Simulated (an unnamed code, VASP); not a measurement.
**Y3NbO2: VASP beside the unnamed code**

```
CELL_PARAMETERS angstrom
6.55172 0.00000 0.00000
-3.27586 5.67395 0.00000
0.00000 0.00000 2.94695
ATOMIC_POSITIONS crystal
Y 0.50000 0.00000 0.50000
Y 0.00000 0.50000 0.50000
Y 0.50000 0.50000 0.50000
Nb 0.00000 0.00000 0.00000
O 0.33333 0.66667 0.00000
O 0.66667 0.33333 0.00000
```

Change from the starting cell: species swapped into the LaGe2Ir3 type (P6/mmm, No. 191).

Alike in both runs: functional PBE; k mesh 6 × 6 × 12; occupations gaussian, width 0.1 eV; no spin polarisation.

The unnamed code relaxed the structure, and its values are those at the end. VASP's run is a single point on that final structure, the one shown.

|  | VASP | unnamed code |
| --- | --- | --- |
| version | VASP 6.6.1 | unnamed code |
| potentials or method | VASP PAW PBE potentials, release 64 (Y_sv, Nb_sv, O) | scalar-relativistic, plane waves, PAW |
| plane-wave cutoff (eV) | 520 | 420 |
| valence electrons in the cell | 58 | 58 |

|  | VASP | unnamed code | unnamed code less VASP |
| --- | --- | --- | --- |
| gap on the k mesh at the Fermi level (eV) | none | none | - |
| pressure (GPa) | -0.1 | 0.0 | +0.08 |

A gap of «none» marks a metal or a gap that the smearing closes. With one functional, cell and mesh, what is left measures potentials, basis and numerics.

Time and hardware:

- unnamed code: 27 s of wall time on 1 thread of an Intel Xeon 6975P-C (Granite Rapids), started by `dft run input.yaml --threads 1 --pin off --max-ram 2560MiB --backend cpu --events-out ev --progress --plain --runs-dir out`.

Each time is that of a single run on a host shared with other jobs, which can slow it. The unnamed code's time covers its whole relaxation, of 4 steps. The unnamed code was a development build. These times show the scale of the cost.
